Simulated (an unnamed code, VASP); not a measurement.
## Al2Ru: VASP beside the unnamed code

```
Al Ru
1.0
    -1.56042    1.56042    4.22181
     1.56042   -1.56042    4.22181
     1.56042    1.56042   -4.22181
Al Ru
2 1
Direct
  0.65920 0.65920 0.00000
  0.34080 0.34080 0.00000
  0.00000 0.00000 0.00000
```

Alike in both runs: task single point; functional PBEsol; k mesh 18 × 18 × 18; occupations gaussian, width 0.02 eV; no spin polarisation.

|  | VASP | unnamed code |
| --- | --- | --- |
| version | VASP 6.6.1 | unnamed code |
| potentials or method | VASP PAW PBE potentials, release 64 (Al, Ru_pv) | scalar-relativistic, plane waves, PAW |
| plane-wave cutoff (eV) | 520 | 420 |
| valence electrons in the cell | 20 | 22 |

```csv
,VASP,unnamed code,unnamed code less VASP
gap on the k mesh at the Fermi level (eV),none,none,-
pressure (GPa),-0.4,-0.4,-0.08
"traceless stress, the component that is largest in VASP (GPa)",-0.37,-0.39,-0.025
rms of the force components (eV/Å),0.019,0.019,+0.0003
```

VASP's potentials were made for PBE, not for PBEsol. Atom by atom the forces differ by 0.000 eV/Å (rms over components). A gap of «none» marks a metal or a gap that the smearing closes. VASP's potentials hold 20 valence electrons a cell and the unnamed code's 22, so a difference there can come from the potentials and not from the codes.

Run times:

|  | VASP | unnamed code |
| --- | --- | --- |
| wall time | not given | 9 s |
| run on | 1 core | 1 thread |
| processor | Intel Xeon 8259CL | Intel Xeon 6975P-C (Granite Rapids) |
| launch command | `mpirun -np 1 vasp_std > vasp.out` | `dft run input.yaml --threads 1 --pin off --max-ram 2560MiB --backend cpu --events-out ev --progress --plain --runs-dir out` |

Each run was timed once on a host shared with other jobs, which can slow it. A time includes anything else that the run computed. The unnamed code was a development build.
